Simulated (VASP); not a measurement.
# Ti in VASP: further runs

The runs below take Ti through single point, with PBE.

All numbers are computed with VASP 6.6.1; they aren't measurements. Logs are shortened: lines on timing, memory, paths and dates and some standing lists are left out, and cuts for length are marked.

## (1) The cell of the first run

The cell holds a slab with vacuum, 10 atoms: a = 2.938 Å, b = 4.651 Å, c = 26.027 Å, α = 90.00°, β = 90.00°, γ = 90.00°.

## (2) Single point, PBE

Input file INCAR:

```
SYSTEM = Ti
PREC = Accurate
ENCUT = 520
EDIFF = 1E-6
ISMEAR = 0
SIGMA = 0.1
LREAL = .FALSE.
LASPH = .TRUE.
NELM = 80
ALGO = Normal
ISIF = 2
LWAVE = .FALSE.
LCHARG = .TRUE.
LDIPOL = .TRUE.
IDIPOL = 3
DIPOL = 0.5 0.5 0.500
GGA = PE
LELF = .TRUE.
LVHAR = .TRUE.
LVACPOTAV = .TRUE.
NBANDS = 71
```

Input file KPOINTS:

```
regular mesh
0
G
  12 8 1
  0 0 0
```

Input file POSCAR:

```
Ti
1.0
    2.9384580613      0.0000000000      0.0000000000
    0.0000000000      4.6506340141      0.0000000000
    0.0000000000      0.0000000000     26.0273770926
Ti
10
Direct
    0.0000000000      0.7500000000      0.2881581180
    0.5000000000      0.2500000000      0.3207491768
    0.5000000000      0.7500000000      0.3859312943
    0.0000000000      0.2500000000      0.4185223531
    0.0000000000      0.7500000000      0.4837044706
    0.5000000000      0.2500000000      0.5162955294
    0.5000000000      0.7500000000      0.5814776469
    0.0000000000      0.2500000000      0.6140687057
    0.0000000000      0.7500000000      0.6792508232
    0.5000000000      0.2500000000      0.7118418820
```

Potentials or basis: VASP PAW PBE potentials, release 64 (Ti_sv).

The run is started by

```sh
$ cat potpaw_PBE.64/Ti_sv/POTCAR > POTCAR
$ mpirun -np 1 vasp_std > vasp.out
```

OUTCAR:

```text
SYSTEM = Ti
   PREC = Accurate
   ENCUT = 520
   EDIFF = 1E-6
   ISMEAR = 0
   LREAL = .FALSE.
   LASPH = .TRUE.
   NELM = 80
   ISIF = 2
   GGA = PE

 ion  position               nearest neighbor table
   1  0.000  0.750  0.288-   2 2.88   2 2.88   2 2.88   2 2.88
   2  0.500  0.250  0.321-   3 2.88   3 2.88   1 2.88   1 2.88   1 2.88   1 2.88
   3  0.500  0.750  0.386-   2 2.88   2 2.88   4 2.88   4 2.88   4 2.88   4 2.88
   4  0.000  0.250  0.419-   5 2.88   5 2.88   3 2.88   3 2.88   3 2.88   3 2.88
   5  0.000  0.750  0.484-   4 2.88   4 2.88   6 2.88   6 2.88   6 2.88   6 2.88
   6  0.500  0.250  0.516-   7 2.88   7 2.88   5 2.88   5 2.88   5 2.88   5 2.88
   7  0.500  0.750  0.581-   6 2.88   6 2.88   8 2.88   8 2.88   8 2.88   8 2.88
   8  0.000  0.250  0.614-   9 2.88   9 2.88   7 2.88   7 2.88   7 2.88   7 2.88
   9  0.000  0.750  0.679-   8 2.88   8 2.88  10 2.88  10 2.88  10 2.88  10 2.88
  10  0.500  0.250  0.712-   9 2.88   9 2.88   9 2.88   9 2.88

  LATTYP: Found a simple orthorhombic cell.
 ALAT       =     2.9384580613
 B/A-ratio  =     1.5826783698
 C/A-ratio  =     8.8574948322

  Lattice vectors:

 A1 = (   2.9384580613,   0.0000000000,   0.0000000000)
 A2 = (   0.0000000000,   4.6506340141,   0.0000000000)
 A3 = (   0.0000000000,   0.0000000000,  26.0273770926)

Analysis of symmetry for initial positions (statically):
=====================================================================
 Subroutine PRICEL returns:
 Original cell was already a primitive cell.

 Routine SETGRP: Setting up the symmetry group for a
 simple orthorhombic supercell.

 Subroutine GETGRP returns: Found  8 space group operations
 (whereof  2 operations were pure point group operations)
 out of a pool of  8 trial point group operations.

The static configuration has the point symmetry C_1h.
 The point group associated with its full space group is D_2h.

Analysis of symmetry for dynamics (positions and initial velocities):
=====================================================================
 Subroutine PRICEL returns:
 Original cell was already a primitive cell.

 Routine SETGRP: Setting up the symmetry group for a
 simple orthorhombic supercell.

 Subroutine GETGRP returns: Found  8 space group operations
 (whereof  2 operations were pure point group operations)
 out of a pool of  8 trial point group operations.

The dynamic configuration has the point symmetry C_1h.
 The point group associated with its full space group is D_2h.

 Subroutine INISYM returns: Found  8 space group operations
 (whereof  2 operations are pure point group operations),
 and found     1 'primitive' translations

----------------------------------------------------------------------------------------

                                     Primitive cell

  volume of cell :     355.6821

  direct lattice vectors                    reciprocal lattice vectors
     2.938458061  0.000000000  0.000000000     0.340314539  0.000000000  0.000000000
     0.000000000  4.650634014  0.000000000     0.000000000  0.215024445  0.000000000
     0.000000000  0.000000000 26.027377093     0.000000000  0.000000000  0.038421082

  length of vectors
     2.938458061  4.650634014 26.027377093     0.340314539  0.215024445  0.038421082

  position of ions in fractional coordinates (direct lattice)
     0.000000000  0.750000000  0.288158118
     0.500000000  0.250000000  0.320749177
     0.500000000  0.750000000  0.385931294
     0.000000000  0.250000000  0.418522353
     0.000000000  0.750000000  0.483704471
     0.500000000  0.250000000  0.516295529
     0.500000000  0.750000000  0.581477647
     0.000000000  0.250000000  0.614068706
     0.000000000  0.750000000  0.679250823
     0.500000000  0.250000000  0.711841882

  ion indices of the primitive-cell ions
   primitive index   ion index
                 1           1
                 2           2
                 3           3
                 4           4
                 5           5
                 6           6
                 7           7
                 8           8
                 9           9
                10          10

----------------------------------------------------------------------------------------

 KPOINTS: regular mesh

Automatic generation of k-mesh.
 Grid dimensions read from file:
 generate k-points for:   12    8    1

 Generating k-lattice:

  Cartesian coordinates                     Fractional coordinates (reciprocal lattice)
     0.028359545  0.000000000  0.000000000     0.083333333  0.000000000  0.000000000
     0.000000000  0.026878056  0.000000000     0.000000000  0.125000000  0.000000000
     0.000000000  0.000000000  0.038421082     0.000000000  0.000000000  1.000000000

  Length of vectors
     0.028359545  0.026878056  0.038421082

  Shift w.r.t. Gamma in fractional coordinates (k-lattice)
     0.000000000  0.000000000  0.000000000

 Subroutine IBZKPT returns following result:
 ===========================================

 Found     35 irreducible k-points:

 Following reciprocal coordinates:
            Coordinates               Weight
  0.000000  0.000000  0.000000      1.000000
  0.083333  0.000000  0.000000      2.000000
  0.166667  0.000000  0.000000      2.000000
  0.250000  0.000000  0.000000      2.000000
  0.333333  0.000000  0.000000      2.000000
  0.416667  0.000000  0.000000      2.000000
[... 16 lines left out ...]
  0.083333  0.375000  0.000000      4.000000
  0.166667  0.375000  0.000000      4.000000
 [... further k-points ...]
   k-points           NKPTS =     35   k-points in BZ     NKDIM =     35   number of bands    NBANDS=     71
   number of dos      NEDOS =    301   number of ions     NIONS =     10
   total plane-waves  NPLWV = 169344
   dimension x,y,z NGX =    24 NGY =   36 NGZ =  196
   dimension x,y,z NGXF=    48 NGYF=   72 NGZF=  392
   ions per type =              10
   NGX,Y,Z   is equivalent  to a cutoff of  13.58, 12.87, 12.52 a.u.
   NGXF,Y,Z  is equivalent  to a cutoff of  27.16, 25.74, 25.04 a.u.
 SYSTEM =  Ti
   PREC   = accura    normal or accurate (medium, high low for compatibility)
   ISTART =      0    job   : 0-new  1-cont  2-samecut
   ICHARG =      2    charge: 1-file 2-atom 10-const
   ISPIN  =      1    spin polarized calculation?
   LNONCOLLINEAR =      F non collinear calculations
   LSORBIT =      F    spin-orbit coupling
   LASPH  =      T    aspherical Exc in radial PAW
   ENCUT  =  520.0 eV  38.22 Ry    6.18 a.u.   5.46  8.65 48.39*2*pi/ulx,y,z
   NELM   =     80;   NELMIN=  2; NELMDL= -5     # of ELM steps
   EDIFF  = 0.1E-05   stopping-criterion for ELM
   LREAL  =      F    real-space projection
   EDIFFG = 0.1E-04   stopping-criterion for IOM
   NSW    =      0    number of steps for IOM
   IBRION =     -1    ionic relax: 0-MD 1-quasi-New 2-CG
   NFREE  =      0    steps in history (QN), initial steepest desc. (CG)
   ISIF   =      2    stress and relaxation
   ISYM   =      2    0-nonsym 1-usesym 2-fastsym
   POTIM  = 0.5000    time-step for ionic-motion
   TEBEG  =    0.0;   TEEND  =   0.0 temperature during run
   PSTRESS=    0.0 pullay stress
   NELECT =     120.0000    total number of electrons
   NUPDOWN=      -1.0000    fix difference up-down
   EMIN   =  10.00;   EMAX   =-10.00  energy-range for DOS
   EFERMI =   0.00;   METHOD = LEGACY
   ISMEAR =     0;   SIGMA  =   0.10  broadening in eV -4-tet -1-fermi 0-gaus
   EFERMI_NEDOS =   21; number of points for ismear=-14 and -15
   IALGO  =     38    algorithm
   IMIX   =      4    mixing-type and parameters
     AMIX     =   0.40;   BMIX     =  1.00
     AMIX_MAG =   1.60;   BMIX_MAG =  1.00
  volume/ion in A,a.u.               =      35.57       240.03
  Fermi-wavevector in a.u.,A,eV,Ry     =   1.139676  2.153674 17.672068  1.298860
  Thomas-Fermi vector in A             =   2.276379
   LORBIT       =      0    0 simple, 1 ext, 2 COOP (PROOUT), +10 PAW based schemes
   GGA     = PE    functional components
   LHFCALC =     F    Hartree Fock is set to
   AEXX    =    0.0000 exact exchange contribution
   IVDW    =     0    specifies the selected vdW correction
   LEPSILON=     F    determine dielectric tensor
   LRPA    =     F    only Hartree local field effects (RPA)
 non-spin polarized calculation
 Gauss-broadening in eV      SIGMA  =   0.10
  energy-cutoff  :      520.00
  volume of cell :      355.68
 maximum number of plane-waves:      9631
 NGX is ok and might be reduce to    24

 number of electron     120.0000020 magnetization

 dipolmoment           0.000000      0.000000     -0.000000 electrons x Angstroem

 Free energy of the ion-electron system (eV)
  ---------------------------------------------------
  ext. energy  EPLUGINS =         0.00000000
  ---------------------------------------------------
  free energy    TOTEN  =       -74.89779330 eV

  energy without entropy =      -74.81066803  energy(sigma->0) =      -74.85423066

 E-fermi :   2.2506     XC(G=0):  -6.4420

 val. band max:        2.2406167474   @ k =   0.2500   0.5000   0.0000
 cond. band min:       2.2508067981   @ k =   0.1667   0.2500   0.0000
 fundamental gap:      0.0101900507
 Fermi energy:         2.2506333010

 k-point     1 :       0.0000    0.0000    0.0000
  band No.  band energies     occupation
      1     -54.8049      2.00000
      2     -54.8049      2.00000
      3     -54.6257      2.00000
      4     -54.6038      2.00000
      5     -54.5445      2.00000
      6     -54.5218      2.00000
[... 63 lines left out ...]
     70       3.2549      0.00000
     71       3.2957      0.00000

 k-point     2 :       0.0833    0.0000    0.0000
  band No.  band energies     occupation
      1     -54.8019      2.00000
      2     -54.8019      2.00000
      3     -54.6212      2.00000
      4     -54.6001      2.00000
      5     -54.5420      2.00000
      6     -54.5201      2.00000
[... 1620 lines left out ...]
 k-point    24 :       0.1667    0.3750    0.0000
  band No.  band energies     occupation
      1     -54.7887      2.00000
      2     -54.7887      2.00000
      3     -54.5754      2.00000
      4     -54.5636      2.00000
      5     -54.5306      2.00000
      6     -54.5270      2.00000
[... 63 lines left out ...]
     70       2.9139      0.00000
     71       3.0286      0.00000

 [... further k-points ...]

------------------------ aborting loop because EDIFF is reached ----------------------------------------

  FORCE on cell =-STRESS in cart. coord.  units (eV):
  Direction    XX          YY          ZZ          XY          YZ          ZX
  --------------------------------------------------------------------------------------
  -------------------------------------------------------------------------------------
  Total       -4.2756457     -4.0701718     -2.6184399      0.0000000      0.0000000      0.0000000
  in kB      -19.2597314    -18.3341704    -11.7948147      0.0000000      0.0000000      0.0000000
  external PRESSURE =     -16.4629055 kB  Pullay stress =       0.0000000 kB

 VOLUME and BASIS-vectors are now :
 -----------------------------------------------------------------------------
  energy-cutoff  :      520.00
  volume of cell :      355.68
      direct lattice vectors                 reciprocal lattice vectors
     2.938458061  0.000000000  0.000000000     0.340314539  0.000000000  0.000000000
     0.000000000  4.650634014  0.000000000     0.000000000  0.215024445  0.000000000
     0.000000000  0.000000000 26.027377093     0.000000000  0.000000000  0.038421082

 POSITION                                       TOTAL-FORCE (eV/Angst)
 -----------------------------------------------------------------------------------
      0.00000      3.48798      7.50000        -0.000000      0.000000      0.282977
      1.46923      1.16266      8.34826         0.000000     -0.000000      0.120965
      1.46923      3.48798     10.04478        -0.000000      0.000000     -0.256731
      0.00000      1.16266     10.89304         0.000000      0.000000     -0.034680
      0.00000      3.48798     12.58956        -0.000000      0.000000     -0.020904
      1.46923      1.16266     13.43782         0.000000      0.000000      0.020904
      1.46923      3.48798     15.13434         0.000000      0.000000      0.034680
      0.00000      1.16266     15.98260        -0.000000      0.000000      0.256731
      0.00000      3.48798     17.67912        -0.000000     -0.000000     -0.120965
      1.46923      1.16266     18.52738        -0.000000     -0.000000     -0.282977
 -----------------------------------------------------------------------------------
    total drift:                                0.000000      0.000000      0.000000

  FREE ENERGIE OF THE ION-ELECTRON SYSTEM (eV)
  ---------------------------------------------------
  free  energy   TOTEN  =       -74.8977933035 eV

  energy  without entropy=      -74.8106680257  energy(sigma->0) =      -74.85423066

 vacuum level on the upper side and lower side of the slab         6.028         6.028
```

It took 80 min on 1 thread of Intel Xeon 8259CL, shared host; peak memory 0.78 GiB.

What came out:

```yaml
Free_energy: -74.8978 eV
Largest_force: 0.283 eV/Å
Band_gap_on_the_k_mesh: zero (bands 60 and 61 overlap by 0.46 eV)
```

Forces on the atoms (eV/Å):
```
Ti   0.000  0.000  0.283
Ti   0.000  0.000  0.121
Ti   0.000  0.000 -0.257
Ti   0.000  0.000 -0.035
Ti   0.000  0.000 -0.021
Ti   0.000  0.000  0.021
Ti   0.000  0.000  0.035
Ti   0.000  0.000  0.257
Ti   0.000  0.000 -0.121
Ti   0.000  0.000 -0.283
```

## (3) Single point, PBE

Input file INCAR:

```
SYSTEM = Ti
ALGO = Normal ; DIPOL = 0.5 0.5 0.500
EDIFF = 1E-7 ; ENCUT = 520
GGA = PE ; IDIPOL = 3
ISIF = 2 ; ISMEAR = 0
LASPH = .TRUE. ; LCHARG = .FALSE.
LDIPOL = .TRUE. ; LREAL = .FALSE.
LWAVE = .FALSE. ; NBANDS = 71
NELM = 100 ; PREC = Accurate
SIGMA = 0.1
```

Input file KPOINTS:

```
k-points
0
G
  12 8 1
  0 0 0
```

Input file POSCAR:

```
Ti
1.0
    2.9384580613      0.0000000000      0.0000000000
    0.0000000000      4.6506340141      0.0000000000
    0.0000000000      0.0000000000     26.0273770926
Ti
10
Direct
    0.0000000000      0.7500000000      0.2918824371
    0.5000000000      0.2500000000      0.3234795807
    0.5000000000      0.7500000000      0.3852757736
    0.0000000000      0.2500000000      0.4189425827
    0.0000000000      0.7500000000      0.4835122825
    0.5000000000      0.2500000000      0.5164877286
    0.5000000000      0.7500000000      0.5810574122
    0.0000000000      0.2500000000      0.6147242081
    0.0000000000      0.7500000000      0.6765204205
    0.5000000000      0.2500000000      0.7081175739
```

Potentials or basis: VASP PAW PBE potentials, release 64 (Ti_sv).

The run is started by

```sh
$ cat potpaw_PBE.64/Ti_sv/POTCAR > POTCAR
$ mpirun -np 1 vasp_std > vasp.out
```

Wall time 21 min (1 thread of Intel Xeon 6975P-C (Granite Rapids), shared host); peak memory 0.76 GiB.

Results (log left out):

```yaml
Free_energy: -74.9421 eV
Largest_force: 0.021 eV/Å
Band_gap_on_the_k_mesh: zero (bands 60 and 61 overlap by 0.48 eV)
```

Forces on the atoms (eV/Å):
```
Ti   0.000  0.000  0.021
Ti   0.000  0.000  0.011
Ti   0.000  0.000 -0.018
Ti   0.000  0.000  0.004
Ti   0.000  0.000 -0.004
Ti   0.000  0.000  0.004
Ti   0.000  0.000 -0.004
Ti   0.000  0.000  0.018
Ti   0.000  0.000 -0.011
Ti   0.000  0.000 -0.021
```

Levels at points of the mesh, in eV from the Fermi level:
| k point | band 58 | band 59 | band 60 | band 61 | band 62 | band 63 |
| --- | --- | --- | --- | --- | --- | --- |
| (0.00, 0.00, 0.00) | 0.08 | 0.08 | 0.34 | 0.51 | 0.61 | 0.64 |
| (0.50, 0.00, 0.00) | -0.79 | -0.77 | -0.77 | 0.31 | 0.31 | 0.36 |
| (0.00, 0.50, 0.00) | -0.24 | 0.11 | 0.11 | 0.21 | 0.21 | 0.35 |
| (0.50, 0.50, 0.00) | -0.60 | -0.34 | -0.34 | 0.12 | 0.12 | 0.22 |
